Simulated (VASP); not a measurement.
NbSN: single point with PBE

Crystal: NbSN.

```xyz
6
Lattice="3.6461 0.0000 0.0000 0.0000 3.6461 0.0000 0.0000 0.0000 6.2079" Properties=species:S:1:pos:R:3 pbc="T T T"
Nb    1.8230    0.0000    1.1180
Nb    0.0000    1.8230    5.0899
S     1.8230    0.0000    3.8243
S     0.0000    1.8230    2.3836
N     1.8230    1.8230    0.0000
N     0.0000    0.0000    0.0000
```

```
Program             : VASP 6.6.1
Task                : single point
Functional          : PBE
Potentials or basis : VASP PAW PBE potentials, release 64 (Nb_sv, S, N)
Cutoff              : 520 eV
k mesh              : 10 × 10 × 6
Occupations         : gaussian, width 0.1 eV
Spin                : no spin polarisation
```

```
Pressure               : -10.1 GPa
Largest force          : 0.008 eV/Å
Band gap on the k mesh : zero (bands 24 and 25 overlap by 0.28 eV)
```

Forces in eV/Å, atoms in the order of the input:
```
Nb   0.000  0.000 -0.008
Nb   0.000  0.000  0.008
S    0.000  0.000  0.002
S    0.000  0.000 -0.002
N    0.000  0.000  0.000
N    0.000  0.000  0.000
```

Levels at points of the mesh, in eV from the Fermi level:
```
           k point  band 21  band 22  band 23  band 24  band 25  band 26  band 27  band 28
(0.00, 0.00, 0.00)    -2.60    -2.36    -0.21     0.12     0.12     0.86     1.18     1.54
(0.50, 0.00, 0.00)    -2.57    -2.57    -1.33    -1.33     0.90     0.90     1.60     1.60
(0.50, 0.50, 0.00)    -2.30    -2.30    -1.94    -1.94     0.95     0.95     2.75     2.75
(0.00, 0.00, 0.50)    -1.30    -1.27    -0.71    -0.71    -0.15     0.76     0.78     1.83
(0.50, 0.00, 0.50)    -1.98    -1.98    -1.08    -1.08     0.95     0.95     1.30     1.30
(0.50, 0.50, 0.50)    -2.36    -2.36    -2.30    -2.30     1.57     1.57     2.22     2.22
```

It took 3 min on 1 thread of AMD EPYC 9R45 96-Core Processor (Zen 5) (shared host), peak memory 0.28 GiB.

Caveat: the cell stands under tension.
